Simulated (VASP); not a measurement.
A run of VASP 6.6.1:

File INCAR:

```
PREC = Accurate
ENCUT = 600
EDIFF = 1E-6
ISMEAR = 0
SIGMA = 0.02
LREAL = F
LASPH = T
NELM = 200
ALGO = Normal
ISIF = 2
LWAVE = F
LCHARG = T
MAGMOM = 0 0 0 0 0 0
LORBIT = 11
LSORBIT = T
GGA_COMPAT = F
LORBMOM = T
GGA = PE
LVHAR = T
NBANDS = 20
```

KPOINTS

```
Automatic mesh
0
Gamma
  12 12 12
```

File POSCAR:

```
C
1.0
    0.0000000000      1.7789244156      1.7789244156
    1.7789244156      0.0000000000      1.7789244156
    1.7789244156      1.7789244156      0.0000000000
C
2
Direct
    0.0000000000      0.0000000000      0.0000000000
    0.2500000000      0.2500000000      0.2500000000
```

Potentials or basis: VASP PAW PBE potentials, release 64 (C).

Launch:

```console
$ cat potpaw_PBE.64/C/POTCAR > POTCAR
$ mpirun -np 1 vasp_ncl > vasp.out
```

Hardware: 1 thread of Intel(R) Xeon(R) Processor (Emerald Rapids), with other jobs on the host.

**Question.** How long does it take, and how much memory?

**Answer.** It took 50 s on 1 thread of Intel(R) Xeon(R) Processor (Emerald Rapids) (shared host), peak memory 0.16 GiB. Counts: scf iterations 11, k points 72.
